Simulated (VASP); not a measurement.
# Co (P6_3/mmc) in VASP: single point with PBE

Aim: the single point of Co with PBE.

Everything below comes from runs of VASP 6.6.1. Logs are shortened: lines on timing, memory, paths and dates and some standing lists are left out, and cuts for length are marked.

## Step 1: The cell of the first run

The structure is hexagonal, space group P6_3/mmc (No. 194). The conventional cell has a = 2.507 Å, b = 2.507 Å, c = 4.070 Å, α = 90.00°, β = 90.00°, γ = 120.00°. Within 3.3 Å of Co (site symmetry -6m2) lie 12 Co at 2.50 to 2.51 Å.

## Step 2: Single point, PBE, collinear spin, ferromagnetic start

File INCAR:

```
SYSTEM = Co
  PREC = Accurate
  ENCUT = 600
  EDIFF = 1E-6
  ISMEAR = -1
  SIGMA = 0.1
  LREAL = .FALSE.
  LASPH = .TRUE.
  NELM = 200
  ALGO = Normal
  ISIF = 2
  LWAVE = .FALSE.
  LCHARG = .FALSE.
  ISPIN = 2
  MAGMOM = 2.5 2.5
  LORBIT = 11
  LMAXMIX = 4
  GGA = PE
  NBANDS = 20
  GGA_COMPAT = .FALSE.
```

File KPOINTS:

```
Automatic mesh
0
G
  15 15 8
  0 0 0
```

File POSCAR:

```
Co
1.0
    2.5074000000      0.0000000000      0.0000000000
   -1.2537000000      2.1714721000      0.0000000000
    0.0000000000      0.0000000000      4.0699000000
Co
2
Direct
    0.3333333341      0.6666666682      0.2500000000
    0.6666666659      0.3333333318      0.7500000000
```

Potentials or basis: VASP PAW PBE potentials, release 64 (Co).

Started as:

```sh
cat potpaw_PBE.64/Co/POTCAR > POTCAR
mpirun -np 1 vasp_std > vasp.out
```

OUTCAR:

```text
SYSTEM = Co
   PREC = Accurate
   ENCUT = 600
   EDIFF = 1E-6
   ISMEAR = -1
   LREAL = .FALSE.
   LASPH = .TRUE.
   NELM = 200
   ISIF = 2
   ISPIN = 2
   LORBIT = 11
   GGA = PE

 ion  position               nearest neighbor table
   1  0.333  0.667  0.250-   2 2.50   2 2.50   2 2.50   2 2.50   2 2.50   2 2.50
   2  0.667  0.333  0.750-   1 2.50   1 2.50   1 2.50   1 2.50   1 2.50   1 2.50

  LATTYP: Found a hexagonal cell.
 ALAT       =     2.5074000000
 C/A-ratio  =     1.6231554598

  Lattice vectors:

 A1 = (   2.5074000000,   0.0000000000,   0.0000000000)
 A2 = (  -1.2537000000,   2.1714721000,   0.0000000000)
 A3 = (   0.0000000000,   0.0000000000,   4.0699000000)

Analysis of symmetry for initial positions (statically):
=====================================================================
 Subroutine PRICEL returns:
 Original cell was already a primitive cell.

 Routine SETGRP: Setting up the symmetry group for a
 hexagonal supercell.

 Subroutine GETGRP returns: Found 24 space group operations
 (whereof 12 operations were pure point group operations)
 out of a pool of 24 trial point group operations.

The static configuration has the point symmetry D_3d.
 The point group associated with its full space group is D_6h.

Analysis of symmetry for dynamics (positions and initial velocities):
=====================================================================
 Subroutine PRICEL returns:
 Original cell was already a primitive cell.

 Routine SETGRP: Setting up the symmetry group for a
 hexagonal supercell.

 Subroutine GETGRP returns: Found 24 space group operations
 (whereof 12 operations were pure point group operations)
 out of a pool of 24 trial point group operations.

The dynamic configuration has the point symmetry D_3d.
 The point group associated with its full space group is D_6h.

Analysis of structural, dynamic, and magnetic symmetry:
=====================================================================
 Subroutine PRICEL returns:
 Original cell was already a primitive cell.

 Routine SETGRP: Setting up the symmetry group for a
 hexagonal supercell.

 Subroutine GETGRP returns: Found 24 space group operations
 (whereof 12 operations were pure point group operations)
 out of a pool of 24 trial point group operations.

The overall configuration has the point symmetry D_3d.
 The point group associated with its full space group is D_6h.

 Subroutine INISYM returns: Found 24 space group operations
 (whereof 12 operations are pure point group operations),
 and found     1 'primitive' translations

----------------------------------------------------------------------------------------

                                     Primitive cell

  volume of cell :      22.1596

  direct lattice vectors                    reciprocal lattice vectors
     2.507400000  0.000000000  0.000000000     0.398819494  0.230258542  0.000000000
    -1.253700000  2.171472100  0.000000000     0.000000000  0.460517084  0.000000000
     0.000000000  0.000000000  4.069900000     0.000000000  0.000000000  0.245706283

  length of vectors
     2.507400000  2.507400002  4.069900000     0.460517085  0.460517084  0.245706283

  position of ions in fractional coordinates (direct lattice)
     0.333333334  0.666666668  0.250000000
     0.666666666  0.333333332  0.750000000

  ion indices of the primitive-cell ions
   primitive index   ion index
                 1           1
                 2           2

----------------------------------------------------------------------------------------

 KPOINTS: Automatic mesh

Automatic generation of k-mesh.
 Grid dimensions read from file:
 generate k-points for:   15   15    8

 Generating k-lattice:

  Cartesian coordinates                     Fractional coordinates (reciprocal lattice)
     0.026587966  0.015350569  0.000000000     0.066666667  0.000000000  0.000000000
     0.000000000  0.030701139  0.000000000     0.000000000  0.066666667  0.000000000
     0.000000000  0.000000000  0.030713285     0.000000000  0.000000000  0.125000000

  Length of vectors
     0.030701139  0.030701139  0.030713285

  Shift w.r.t. Gamma in fractional coordinates (k-lattice)
     0.000000000  0.000000000  0.000000000

 Subroutine IBZKPT returns following result:
 ===========================================

 Found    135 irreducible k-points:

 Following reciprocal coordinates:
            Coordinates               Weight
  0.000000  0.000000  0.000000      1.000000
  0.066667  0.000000  0.000000      6.000000
  0.133333  0.000000  0.000000      6.000000
  0.200000  0.000000  0.000000      6.000000
  0.266667  0.000000  0.000000      6.000000
  0.333333  0.000000  0.000000      6.000000
[... 16 lines left out ...]
  0.333333  0.200000  0.000000     12.000000
  0.400000  0.200000  0.000000      6.000000
 [... further k-points ...]
   k-points           NKPTS =    135   k-points in BZ     NKDIM =    135   number of bands    NBANDS=     20
   number of dos      NEDOS =    301   number of ions     NIONS =      2
   total plane-waves  NPLWV =  14400
   dimension x,y,z NGX =    20 NGY =   20 NGZ =   36
   dimension x,y,z NGXF=    40 NGYF=   40 NGZF=   72
   ions per type =               2
   NGX,Y,Z   is equivalent  to a cutoff of  13.26, 13.26, 14.71 a.u.
   NGXF,Y,Z  is equivalent  to a cutoff of  26.52, 26.52, 29.41 a.u.
 SYSTEM =  Co
   PREC   = accura    normal or accurate (medium, high low for compatibility)
   ISTART =      0    job   : 0-new  1-cont  2-samecut
   ICHARG =      2    charge: 1-file 2-atom 10-const
   ISPIN  =      2    spin polarized calculation?
   LNONCOLLINEAR =      F non collinear calculations
   LSORBIT =      F    spin-orbit coupling
   LASPH  =      T    aspherical Exc in radial PAW
   ENCUT  =  600.0 eV  44.10 Ry    6.64 a.u.   5.01  5.01  8.13*2*pi/ulx,y,z
   NELM   =    200;   NELMIN=  2; NELMDL= -5     # of ELM steps
   EDIFF  = 0.1E-05   stopping-criterion for ELM
   LREAL  =      F    real-space projection
   EDIFFG = 0.1E-04   stopping-criterion for IOM
   NSW    =      0    number of steps for IOM
   IBRION =     -1    ionic relax: 0-MD 1-quasi-New 2-CG
   NFREE  =      0    steps in history (QN), initial steepest desc. (CG)
   ISIF   =      2    stress and relaxation
   ISYM   =      2    0-nonsym 1-usesym 2-fastsym
   POTIM  = 0.5000    time-step for ionic-motion
   TEBEG  =    0.0;   TEEND  =   0.0 temperature during run
   PSTRESS=    0.0 pullay stress
   NELECT =      18.0000    total number of electrons
   NUPDOWN=      -1.0000    fix difference up-down
   EMIN   =  10.00;   EMAX   =-10.00  energy-range for DOS
   EFERMI =   0.00;   METHOD = LEGACY
   ISMEAR =    -1;   SIGMA  =   0.10  broadening in eV -4-tet -1-fermi 0-gaus
   EFERMI_NEDOS =   21; number of points for ismear=-14 and -15
   IALGO  =     38    algorithm
   IMIX   =      4    mixing-type and parameters
     AMIX     =   0.40;   BMIX     =  1.00
     AMIX_MAG =   1.60;   BMIX_MAG =  1.00
  volume/ion in A,a.u.               =      11.08        74.77
  Fermi-wavevector in a.u.,A,eV,Ry     =   1.527490  2.886538 31.745475  2.333227
  Thomas-Fermi vector in A             =   2.635379
   LORBIT       =     11    0 simple, 1 ext, 2 COOP (PROOUT), +10 PAW based schemes
   GGA     = PE    functional components
   LHFCALC =     F    Hartree Fock is set to
   AEXX    =    0.0000 exact exchange contribution
   IVDW    =     0    specifies the selected vdW correction
   LEPSILON=     F    determine dielectric tensor
   LRPA    =     F    only Hartree local field effects (RPA)
 spin polarized calculation
  energy-cutoff  :      600.00
  volume of cell :       22.16
 maximum number of plane-waves:       764
 NGX is ok and might be reduce to    20

 number of electron      17.9999999 magnetization       3.2547129

 Free energy of the ion-electron system (eV)
  ---------------------------------------------------
  ext. energy  EPLUGINS =         0.00000000
  ---------------------------------------------------
  free energy    TOTEN  =       -14.09455822 eV

  energy without entropy =      -14.03300753  energy(sigma->0) =      -14.06378287

 E-fermi :   9.9648     XC(G=0): -13.2807

 val. band max:        9.9632586861   @ k =   0.2000   0.0000   0.1250
 cond. band min:       9.9654812126   @ k =   0.3333   0.0000   0.5000
 fundamental gap:      0.0022225265
 Fermi energy:         9.9647708285

 spin component 1

 k-point     1 :       0.0000    0.0000    0.0000
  band No.  band energies     occupation
      1       1.1756      1.00000
      2       4.9269      1.00000
      3       7.3627      1.00000
      4       7.4010      1.00000
      5       7.4010      1.00000
      6       7.6973      1.00000
[... 12 lines left out ...]
     19      35.5590      0.00000
     20      35.5590      0.00000
[... 507 lines left out ...]
 k-point    24 :       0.4000    0.2000    0.0000
  band No.  band energies     occupation
      1       5.7027      1.00000
      2       5.8006      1.00000
      3       5.8045      1.00000
      4       6.7880      1.00000
      5       7.1102      1.00000
      6       7.3264      1.00000
[... 12 lines left out ...]
     19      28.9906      0.00000
     20      38.3757      0.00000

 [... further k-points ...]

 spin component 2

 k-point     1 :       0.0000    0.0000    0.0000
  band No.  band energies     occupation
      1       1.1696      1.00000
      2       5.8727      1.00000
      3       8.9995      0.99994
      4       9.0532      0.99989
      5       9.0532      0.99989
      6       9.4022      0.99641
[... 12 lines left out ...]
     19      35.8483      0.00000
     20      35.8483      0.00000
[... 507 lines left out ...]
 k-point    24 :       0.4000    0.2000    0.0000
  band No.  band energies     occupation
      1       6.7425      1.00000
      2       7.0004      1.00000
      3       7.0084      1.00000
      4       7.6664      1.00000
      5       8.6923      1.00000
      6       8.8337      0.99999
[... 12 lines left out ...]
     19      29.3382      0.00000
     20      38.6592      0.00000

 [... further k-points ...]

------------------------ aborting loop because EDIFF is reached ----------------------------------------

  FORCE on cell =-STRESS in cart. coord.  units (eV):
  Direction    XX          YY          ZZ          XY          YZ          ZX
  --------------------------------------------------------------------------------------
  -------------------------------------------------------------------------------------
  Total       -0.5893700     -0.5893700     -0.6839503     -0.0000000      0.0000000      0.0000000
  in kB      -42.6125009    -42.6125010    -49.4508221     -0.0000000      0.0000000      0.0000000
  external PRESSURE =     -44.8919414 kB  Pullay stress =       0.0000000 kB

 VOLUME and BASIS-vectors are now :
 -----------------------------------------------------------------------------
  energy-cutoff  :      600.00
  volume of cell :       22.16
      direct lattice vectors                 reciprocal lattice vectors
     2.507400000  0.000000000  0.000000000     0.398819494  0.230258542  0.000000000
    -1.253700000  2.171472100  0.000000000     0.000000000  0.460517084  0.000000000
     0.000000000  0.000000000  4.069900000     0.000000000  0.000000000  0.245706283

 POSITION                                       TOTAL-FORCE (eV/Angst)
 -----------------------------------------------------------------------------------
     -0.00000      1.44765      1.01747        -0.000000     -0.000000      0.000000
      1.25370      0.72382      3.05242         0.000000      0.000000     -0.000000
 -----------------------------------------------------------------------------------
    total drift:                               -0.000000      0.000000     -0.000000

  FREE ENERGIE OF THE ION-ELECTRON SYSTEM (eV)
  ---------------------------------------------------
  free  energy   TOTEN  =       -14.0945582172 eV

  energy  without entropy=      -14.0330075251  energy(sigma->0) =      -14.06378287

 total charge

# of ion       s       p       d       tot
------------------------------------------
    1        0.480   0.503   7.249   8.233
    2        0.480   0.503   7.249   8.233
--------------------------------------------------
tot          0.960   1.006  14.498  16.465

 magnetization (x)

# of ion       s       p       d       tot
------------------------------------------
    1       -0.014  -0.053   1.718   1.651
    2       -0.014  -0.053   1.718   1.651
--------------------------------------------------
tot         -0.028  -0.105   3.436   3.302
```

Wall time 1.7 min (1 thread of Intel Xeon 8481C, shared host); peak memory 0.23 GiB.

What came out:

```yaml
Free_energy: -14.0946 eV
Pressure: -4.5 GPa
Net_moment: 3.25 μB per cell
Site_moments: Co +1.65 μB
Valence_electrons_inside_the_program's_atomic_spheres: Co 8.23
```

Stress tensor (GPa, compression positive):
```
-4.26  0.00  0.00
 0.00 -4.26  0.00
 0.00  0.00 -4.95
```

Levels at points of the mesh, in eV from the Fermi level:
Spin up:
| k point | band 7 | band 8 | band 9 | band 10 | band 11 | band 12 | band 13 | band 14 | band 15 | band 16 |
| --- | --- | --- | --- | --- | --- | --- | --- | --- | --- | --- |
| (0.00, 0.00, 0.00) | -2.27 | -1.93 | -1.93 | -0.88 | -0.88 | -0.10 | 6.11 | 21.84 | 24.23 | 24.23 |
| (0.00, 0.00, 0.50) | -2.63 | -2.63 | -1.17 | -1.17 | -1.17 | -1.17 | 14.68 | 14.68 | 22.55 | 22.55 |
Spin down:
| k point | band 4 | band 5 | band 6 | band 7 | band 8 | band 9 | band 10 | band 11 |
| --- | --- | --- | --- | --- | --- | --- | --- | --- |
| (0.00, 0.00, 0.00) | -0.91 | -0.91 | -0.56 | -0.56 | -0.17 | -0.13 | -0.13 | 1.03 |
| (0.00, 0.00, 0.50) | -1.49 | -0.97 | -0.97 | -0.97 | -0.97 | 0.70 | 0.70 | 0.70 |

Caveat: the cell stands under tension.
